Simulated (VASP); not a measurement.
LaTe: electric field gradients with LDA

The system is LaTe.

```
La Te
1.0
     0.00000    3.22167    3.22167
     3.22167    0.00000    3.22167
     3.22167    3.22167    0.00000
La Te
1 1
Direct
  0.00000 0.00000 0.00000
  0.50000 0.50000 0.50000
```

```yaml
Program: VASP 6.6.1
Task: electric field gradients
Functional: LDA
Potentials_or_basis: VASP PAW LDA potentials, release 64 (La, Te)
Cutoff: 520 eV
k_mesh: 10 × 10 × 10
Occupations: fermi-dirac, width 0.08 eV
Spin: no spin polarisation
Dipole_correction: no
Further_INCAR_settings: ALGO = Normal; EDIFF = 1e-08; NBANDS = 16
```

- Pressure: -2.7 GPa
- Band gap on the k mesh: zero (an odd number of electrons rules out a gap without spin polarisation)
- Largest electric field gradient by atom: under 0.05 V/Å² on every atom

Levels at points of the mesh, in eV from the Fermi level:
| k point | band 4 | band 5 | band 6 | band 7 | band 8 | band 9 | band 10 | band 11 | band 12 | band 13 |
| --- | --- | --- | --- | --- | --- | --- | --- | --- | --- | --- |
| (0.00, 0.00, 0.00) | -17.00 | -12.31 | -2.29 | -2.29 | -2.29 | -0.01 | -0.01 | -0.01 | 0.66 | 0.66 |
| (0.50, 0.00, 0.00) | -17.02 | -11.22 | -5.21 | -3.86 | -3.86 | 0.73 | 1.05 | 1.05 | 1.26 | 1.26 |
| (0.50, 0.50, 0.00) | -17.12 | -11.97 | -3.61 | -2.69 | -2.69 | -1.59 | 1.15 | 1.15 | 1.22 | 1.22 |

It took 52 s on 1 thread of Intel(R) Xeon(R) Platinum 8259CL CPU @ 2.50GHz (Skylake/Cascade Lake), with other jobs on the host, peak memory 0.22 GiB.

Caveat: spin-orbit coupling is left out, which moves the levels of the heavy elements; an odd number of electrons without spin polarisation forces a metal; a magnetic or distorted state may lie lower.
